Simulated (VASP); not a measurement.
# TiO2 (P4_2/mnm) in VASP: notebook

The runs below take TiO2 through single point, with LDA.

Everything below comes from runs of VASP 6.6.1. Logs are shortened: lines on timing, memory, paths and dates and some standing lists are left out, and cuts for length are marked.

**What was measured.**

From “Shallow Valence Band of Rutile GeO2 and P-type Doping”, 2020, arxiv:2011.08928, for a bulk crystal of TiO2 at 1.6 K: band gap 3.03 eV (direct).

How close the calculation comes is told below.

**1. The cell of the first run**

Symmetry: P4_2/mnm, No. 136, tetragonal system. Conventional cell: a = 4.489 Å, b = 4.489 Å, c = 2.997 Å, α = 90.00°, β = 90.00°, γ = 90.00°. Within 2.6 Å of Ti (site symmetry mmm) lie 6 O at 1.93 to 1.95 Å. O (site symmetry m2m) has 3 Ti at 1.93 to 1.95 Å and 1 O at 2.49 Å within 2.6 Å.

**2. Single point, LDA (10.06 Å³/atom)**

INCAR reads:

```
ALGO = Normal
EDIFF = 1E-6
ENCUT = 520
GGA = CA
ISIF = 2
ISMEAR = 0
LASPH = True
LCHARG = True
LELF = True
LREAL = False
LVHAR = True
LWAVE = False
NBANDS = 33
NELM = 80
PREC = Accurate
SIGMA = 0.05
```

KPOINTS reads:

```
k-points
0
Gamma
  8 8 10
```

POSCAR reads:

```
TiO2
1.0
    4.4886520743      0.0000000000      0.0000000000
    0.0000000000      4.4886520743      0.0000000000
    0.0000000000      0.0000000000      2.9966241248
Ti O
2 4
Direct
    0.0000000000      0.0000000000      0.0000000000
    0.5000000000      0.5000000000      0.5000000000
    0.3039457556      0.3039457556      0.0000000000
    0.1960542444      0.8039457556      0.5000000000
    0.6960542444      0.6960542444      0.0000000000
    0.8039457556      0.1960542444      0.5000000000
```

Potentials or basis: VASP PAW LDA potentials, release 64 (Ti_sv, O).

Launch:

```
$ cat potpaw_LDA.64/Ti_sv/POTCAR potpaw_LDA.64/O/POTCAR > POTCAR
$ mpirun -np 1 vasp_std > vasp.out
```

OUTCAR:

```text
EDIFF = 1E-6
   ENCUT = 520
   GGA = CA
   ISIF = 2
   ISMEAR = 0
   LASPH = True
   LREAL = False
   NELM = 80
   PREC = Accurate

 ion  position               nearest neighbor table
   1  0.000  0.000  0.000-   3 1.93   5 1.93   4 1.95   6 1.95   4 1.95   6 1.95
   2  0.500  0.500  0.500-   4 1.93   6 1.93   5 1.95   3 1.95   3 1.95   5 1.95
   3  0.304  0.304  0.000-   1 1.93   2 1.95   2 1.95
   4  0.196  0.804  0.500-   2 1.93   1 1.95   1 1.95
   5  0.696  0.696  0.000-   1 1.93   2 1.95   2 1.95
   6  0.804  0.196  0.500-   2 1.93   1 1.95   1 1.95

  LATTYP: Found a simple tetragonal cell.
 ALAT       =     4.4886520743
 C/A-ratio  =     0.6676000000

  Lattice vectors:

 A1 = (   4.4886520743,   0.0000000000,   0.0000000000)
 A2 = (   0.0000000000,   4.4886520743,   0.0000000000)
 A3 = (   0.0000000000,   0.0000000000,   2.9966241248)

Analysis of symmetry for initial positions (statically):
=====================================================================
 Subroutine PRICEL returns:
 Original cell was already a primitive cell.

 Routine SETGRP: Setting up the symmetry group for a
 simple tetragonal supercell.

 Subroutine GETGRP returns: Found 16 space group operations
 (whereof  8 operations were pure point group operations)
 out of a pool of 16 trial point group operations.

The static configuration has the point symmetry D_2h.
 The point group associated with its full space group is D_4h.

Analysis of symmetry for dynamics (positions and initial velocities):
=====================================================================
 Subroutine PRICEL returns:
 Original cell was already a primitive cell.

 Routine SETGRP: Setting up the symmetry group for a
 simple tetragonal supercell.

 Subroutine GETGRP returns: Found 16 space group operations
 (whereof  8 operations were pure point group operations)
 out of a pool of 16 trial point group operations.

The dynamic configuration has the point symmetry D_2h.
 The point group associated with its full space group is D_4h.

 Subroutine INISYM returns: Found 16 space group operations
 (whereof  8 operations are pure point group operations),
 and found     1 'primitive' translations

----------------------------------------------------------------------------------------

                                     Primitive cell

  volume of cell :      60.3760

  direct lattice vectors                    reciprocal lattice vectors
     4.488652074  0.000000000  0.000000000     0.222784030  0.000000000  0.000000000
     0.000000000  4.488652074  0.000000000     0.000000000  0.222784030  0.000000000
     0.000000000  0.000000000  2.996624125     0.000000000  0.000000000  0.333708853

  length of vectors
     4.488652074  4.488652074  2.996624125     0.222784030  0.222784030  0.333708853

  position of ions in fractional coordinates (direct lattice)
     0.000000000  0.000000000  0.000000000
     0.500000000  0.500000000  0.500000000
     0.303945756  0.303945756  0.000000000
     0.196054244  0.803945756  0.500000000
     0.696054244  0.696054244  0.000000000
     0.803945756  0.196054244  0.500000000

  ion indices of the primitive-cell ions
   primitive index   ion index
                 1           1
                 2           2
                 3           3
                 4           4
                 5           5
                 6           6

----------------------------------------------------------------------------------------

 KPOINTS: k-points

Automatic generation of k-mesh.
 Grid dimensions read from file:
 generate k-points for:    8    8   10

 Generating k-lattice:

  Cartesian coordinates                     Fractional coordinates (reciprocal lattice)
     0.027848004  0.000000000  0.000000000     0.125000000  0.000000000  0.000000000
     0.000000000  0.027848004  0.000000000     0.000000000  0.125000000  0.000000000
     0.000000000  0.000000000  0.033370885     0.000000000  0.000000000  0.100000000

  Length of vectors
     0.027848004  0.027848004  0.033370885

  Shift w.r.t. Gamma in fractional coordinates (k-lattice)
     0.000000000  0.000000000  0.000000000

 Subroutine IBZKPT returns following result:
 ===========================================

 Found     90 irreducible k-points:

 Following reciprocal coordinates:
            Coordinates               Weight
  0.000000  0.000000  0.000000      1.000000
  0.125000  0.000000  0.000000      4.000000
  0.250000  0.000000  0.000000      4.000000
  0.375000  0.000000  0.000000      4.000000
  0.500000  0.000000  0.000000      2.000000
  0.125000  0.125000  0.000000      4.000000
[... 16 lines left out ...]
  0.375000  0.125000  0.100000     16.000000
  0.500000  0.125000  0.100000      8.000000
 [... further k-points ...]
   k-points           NKPTS =     90   k-points in BZ     NKDIM =     90   number of bands    NBANDS=     33
   number of dos      NEDOS =    301   number of ions     NIONS =      6
   total plane-waves  NPLWV =  31104
   dimension x,y,z NGX =    36 NGY =   36 NGZ =   24
   dimension x,y,z NGXF=    72 NGYF=   72 NGZF=   48
   ions per type =               2   4
   NGX,Y,Z   is equivalent  to a cutoff of  13.33, 13.33, 13.31 a.u.
   NGXF,Y,Z  is equivalent  to a cutoff of  26.67, 26.67, 26.63 a.u.
 SYSTEM =  unknown system
   PREC   = accura    normal or accurate (medium, high low for compatibility)
   ISTART =      0    job   : 0-new  1-cont  2-samecut
   ICHARG =      2    charge: 1-file 2-atom 10-const
   ISPIN  =      1    spin polarized calculation?
   LNONCOLLINEAR =      F non collinear calculations
   LSORBIT =      F    spin-orbit coupling
   LASPH  =      T    aspherical Exc in radial PAW
   ENCUT  =  520.0 eV  38.22 Ry    6.18 a.u.   8.35  8.35  5.57*2*pi/ulx,y,z
   NELM   =     80;   NELMIN=  2; NELMDL= -5     # of ELM steps
   EDIFF  = 0.1E-05   stopping-criterion for ELM
   LREAL  =      F    real-space projection
   EDIFFG = 0.1E-04   stopping-criterion for IOM
   NSW    =      0    number of steps for IOM
   IBRION =     -1    ionic relax: 0-MD 1-quasi-New 2-CG
   NFREE  =      0    steps in history (QN), initial steepest desc. (CG)
   ISIF   =      2    stress and relaxation
   ISYM   =      2    0-nonsym 1-usesym 2-fastsym
   POTIM  = 0.5000    time-step for ionic-motion
   TEBEG  =    0.0;   TEEND  =   0.0 temperature during run
   PSTRESS=    0.0 pullay stress
   NELECT =      48.0000    total number of electrons
   NUPDOWN=      -1.0000    fix difference up-down
   EMIN   =  10.00;   EMAX   =-10.00  energy-range for DOS
   EFERMI =   0.00;   METHOD = LEGACY
   ISMEAR =     0;   SIGMA  =   0.05  broadening in eV -4-tet -1-fermi 0-gaus
   EFERMI_NEDOS =   21; number of points for ismear=-14 and -15
   IALGO  =     38    algorithm
   IMIX   =      4    mixing-type and parameters
     AMIX     =   0.40;   BMIX     =  1.00
     AMIX_MAG =   1.60;   BMIX_MAG =  1.00
  volume/ion in A,a.u.               =      10.06        67.91
  Fermi-wavevector in a.u.,A,eV,Ry     =   1.516587  2.865933 31.293871  2.300035
  Thomas-Fermi vector in A             =   2.625956
   LORBIT       =      0    0 simple, 1 ext, 2 COOP (PROOUT), +10 PAW based schemes
   GGA     = CA    functional components
   LHFCALC =     F    Hartree Fock is set to
   AEXX    =    0.0000 exact exchange contribution
   IVDW    =     0    specifies the selected vdW correction
   LEPSILON=     F    determine dielectric tensor
   LRPA    =     F    only Hartree local field effects (RPA)
 non-spin polarized calculation
 Gauss-broadening in eV      SIGMA  =   0.05
  energy-cutoff  :      520.00
  volume of cell :       60.38
 maximum number of plane-waves:      1648
 NGX is ok and might be reduce to    36

 number of electron      47.9999984 magnetization

 Free energy of the ion-electron system (eV)
  ---------------------------------------------------
  ext. energy  EPLUGINS =         0.00000000
  ---------------------------------------------------
  free energy    TOTEN  =       -58.72485169 eV

  energy without entropy =      -58.72485169  energy(sigma->0) =      -58.72485169

 E-fermi :   5.2558     XC(G=0): -12.1818

 val. band max:        5.0238671166   @ k =   0.0000   0.0000   0.0000
 cond. band min:       6.8012578399   @ k =   0.0000   0.0000   0.0000
 fundamental gap:      1.7773907233
 Fermi energy:         5.2557734969

 k-point     1 :       0.0000    0.0000    0.0000
  band No.  band energies     occupation
      1     -51.1753      2.00000
      2     -51.1515      2.00000
      3     -27.9184      2.00000
      4     -27.9184      2.00000
      5     -27.7239      2.00000
      6     -27.7239      2.00000
[... 25 lines left out ...]
     32      11.7303      0.00000
     33      11.7304      0.00000

 k-point     2 :       0.1250    0.0000    0.0000
  band No.  band energies     occupation
      1     -51.1744      2.00000
      2     -51.1525      2.00000
      3     -27.9120      2.00000
      4     -27.9112      2.00000
      5     -27.7320      2.00000
      6     -27.7312      2.00000
[... 25 lines left out ...]
     32      11.6630      0.00000
     33      11.6794      0.00000

 k-point     3 :       0.2500    0.0000    0.0000
  band No.  band energies     occupation
      1     -51.1718      2.00000
      2     -51.1550      2.00000
      3     -27.8936      2.00000
      4     -27.8909      2.00000
      5     -27.7547      2.00000
      6     -27.7518      2.00000
[... 25 lines left out ...]
     32      11.4986      0.00000
     33      11.5453      0.00000

 k-point     4 :       0.3750    0.0000    0.0000
  band No.  band energies     occupation
      1     -51.1679      2.00000
      2     -51.1588      2.00000
      3     -27.8657      2.00000
      4     -27.8612      2.00000
      5     -27.7867      2.00000
      6     -27.7821      2.00000
[... 25 lines left out ...]
     32      11.3376      0.00000
     33      11.3854      0.00000

 k-point     5 :       0.5000    0.0000    0.0000
  band No.  band energies     occupation
      1     -51.1634      2.00000
      2     -51.1634      2.00000
      3     -27.8390      2.00000
      4     -27.8390      2.00000
      5     -27.8098      2.00000
      6     -27.8098      2.00000
[... 604 lines left out ...]
 k-point    22 :       0.2500    0.1250    0.1000
  band No.  band energies     occupation
      1     -51.1671      2.00000
      2     -51.1524      2.00000
      3     -27.9057      2.00000
      4     -27.8526      2.00000
      5     -27.7903      2.00000
      6     -27.7424      2.00000
[... 25 lines left out ...]
     32      11.1117      0.00000
     33      11.4983      0.00000

 k-point    23 :       0.3750    0.1250    0.1000
  band No.  band energies     occupation
      1     -51.1637      2.00000
      2     -51.1557      2.00000
      3     -27.8891      2.00000
      4     -27.8314      2.00000
      5     -27.8137      2.00000
      6     -27.7544      2.00000
[... 25 lines left out ...]
     32      11.0467      0.00000
     33      11.3592      0.00000

 k-point    24 :       0.5000    0.1250    0.1000
  band No.  band energies     occupation
      1     -51.1597      2.00000
      2     -51.1597      2.00000
      3     -27.8621      2.00000
      4     -27.8621      2.00000
      5     -27.7831      2.00000
      6     -27.7831      2.00000
[... 25 lines left out ...]
     32      11.0503      0.00000
     33      11.5378      0.00000

 [... further k-points ...]

------------------------ aborting loop because EDIFF is reached ----------------------------------------

  FORCE on cell =-STRESS in cart. coord.  units (eV):
  Direction    XX          YY          ZZ          XY          YZ          ZX
  --------------------------------------------------------------------------------------
  -------------------------------------------------------------------------------------
  Total        1.1772672      1.1772672     -2.8543665      0.0000000      0.0000000      0.0000000
  in kB       31.2407512     31.2407512    -75.7453815      0.0000000      0.0000000      0.0000000
  external PRESSURE =      -4.4212930 kB  Pullay stress =       0.0000000 kB

 VOLUME and BASIS-vectors are now :
 -----------------------------------------------------------------------------
  energy-cutoff  :      520.00
  volume of cell :       60.38
      direct lattice vectors                 reciprocal lattice vectors
     4.488652074  0.000000000  0.000000000     0.222784030  0.000000000  0.000000000
     0.000000000  4.488652074  0.000000000     0.000000000  0.222784030  0.000000000
     0.000000000  0.000000000  2.996624125     0.000000000  0.000000000  0.333708853

 POSITION                                       TOTAL-FORCE (eV/Angst)
 -----------------------------------------------------------------------------------
      0.00000      0.00000      0.00000         0.000000      0.000000      0.000000
      2.24433      2.24433      1.49831         0.000000      0.000000      0.000000
      1.36431      1.36431      0.00000         0.029451      0.029451      0.000000
      0.88002      3.60863      1.49831        -0.029451      0.029451      0.000000
      3.12435      3.12435      0.00000        -0.029451     -0.029451     -0.000000
      3.60863      0.88002      1.49831         0.029451     -0.029451     -0.000000
 -----------------------------------------------------------------------------------
    total drift:                                0.000000      0.000000      0.000000

  FREE ENERGIE OF THE ION-ELECTRON SYSTEM (eV)
  ---------------------------------------------------
  free  energy   TOTEN  =       -58.7248516924 eV

  energy  without entropy=      -58.7248516924  energy(sigma->0) =      -58.72485169
```

It took 3.5 min on 1 thread of Intel Xeon Platinum 8259CL at 2.50GHz (Skylake/Cascade Lake), shared host; peak memory 0.25 GiB.

Results:

* Free energy: -58.7249 eV
* Pressure: -0.4 GPa
* Largest force: 0.042 eV/Å
* Band gap on the k mesh: 1.78 eV

Forces on the atoms (eV/Å):
```
Ti   0.000  0.000  0.000
Ti   0.000  0.000  0.000
O    0.029  0.029  0.000
O   -0.029  0.029  0.000
O   -0.029 -0.029  0.000
O    0.029 -0.029  0.000
```

Stress tensor (GPa, compression positive):
```
 3.12  0.00  0.00
 0.00  3.12  0.00
 0.00  0.00 -7.57
```

Levels at points of the mesh, in eV from the valence-band top:
```
           k point  band 20  band 21  band 22  band 23  band 24  band 25  band 26  band 27  band 28  band 29
(0.00, 0.00, 0.00)    -2.32    -0.84    -0.47    -0.47     0.00     1.78     2.12     2.24     2.34     2.34
(0.50, 0.00, 0.00)    -3.19    -1.96    -1.96    -0.82    -0.82     2.50     2.50     2.99     2.99     3.50
(0.50, 0.50, 0.00)    -2.31    -1.53    -1.53    -1.08    -1.08     1.85     1.85     2.38     2.38     3.80
(0.00, 0.00, 0.50)    -2.76    -2.68    -2.68    -1.46    -1.46     2.89     2.89     3.04     3.04     3.72
(0.50, 0.00, 0.50)    -2.54    -2.16    -2.16    -1.14    -1.14     1.81     1.81     2.94     2.94     3.99
(0.50, 0.50, 0.50)    -2.64    -1.46    -1.46    -0.67    -0.67     2.58     2.58     2.95     2.95     3.20
```

Caveat: the stress differs along the axes, from -8 to 3 GPa.

(Part 1 of 2 ends here.)
